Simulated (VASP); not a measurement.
Write the native input for VASP 6.6.1 that does the following.

| Item | Value |
| --- | --- |
| Task | single point |
| Functional | PBE |
| Dispersion | D3(BJ) |
| Potentials or basis | VASP PAW PBE potentials, release 64 (Pt, Te) |
| Cutoff | 400 eV |
| k mesh | 9 × 9 × 1 |
| Occupations | gaussian, width 0.02 eV |
| Spin | no spin polarisation |
| Dipole correction | yes |
| Further INCAR settings | ALGO = Normal; EDIFF = 1e-06; NBANDS = 18; NELMDL = -8 |

The structure of Te2Pt lies in POSCAR:

```
Te2Pt
1.0
    3.7350000000      0.0000000000      0.0000000000
   -1.8675000000      3.2346048831      0.0000000000
    0.0000000000      0.0000000000     32.0000000000
Pt Te
1 2
Direct
    0.0000000000      0.0000000000      0.5000000000
    0.3333333333      0.6666666667      0.5405781250
    0.6666666667      0.3333333333      0.4594218750
```

The input as run:

INCAR

```
SYSTEM = Te2Pt
ALGO = Normal
DIPOL = 0.5 0.5 0.500
EDIFF = 1E-6
ENCUT = 400
GGA = PE
GGA_COMPAT = .False.
IDIPOL = 3
ISIF = 2
ISMEAR = 0
IVDW = 12
LASPH = .True.
LCHARG = .False.
LDIPOL = .True.
LREAL = .False.
LWAVE = .False.
NBANDS = 18
NELM = 120
NELMDL = -8
PREC = Accurate
SIGMA = 0.02
```

KPOINTS

```
k-points
0
Gamma
  9 9 1
  0 0 0
```

Potentials or basis: VASP PAW PBE potentials, release 64 (Pt, Te).

Command:

```sh
$ cat potpaw_PBE.64/Pt/POTCAR potpaw_PBE.64/Te/POTCAR > POTCAR
$ mpirun -np 1 vasp_std > vasp.out
```

It gave:

The largest force is 3.748 eV/Å and the band gap on the k mesh is 0.58 eV (least direct gap 1.36 eV). The dispersion energy per atom is -0.399 eV.

Caveat: spin-orbit coupling is left out, which moves the levels of the heavy elements.

It took 74 s on 1 thread of Intel(R) Xeon(R) Processor (Emerald Rapids) (shared host), peak memory 0.35 GiB.
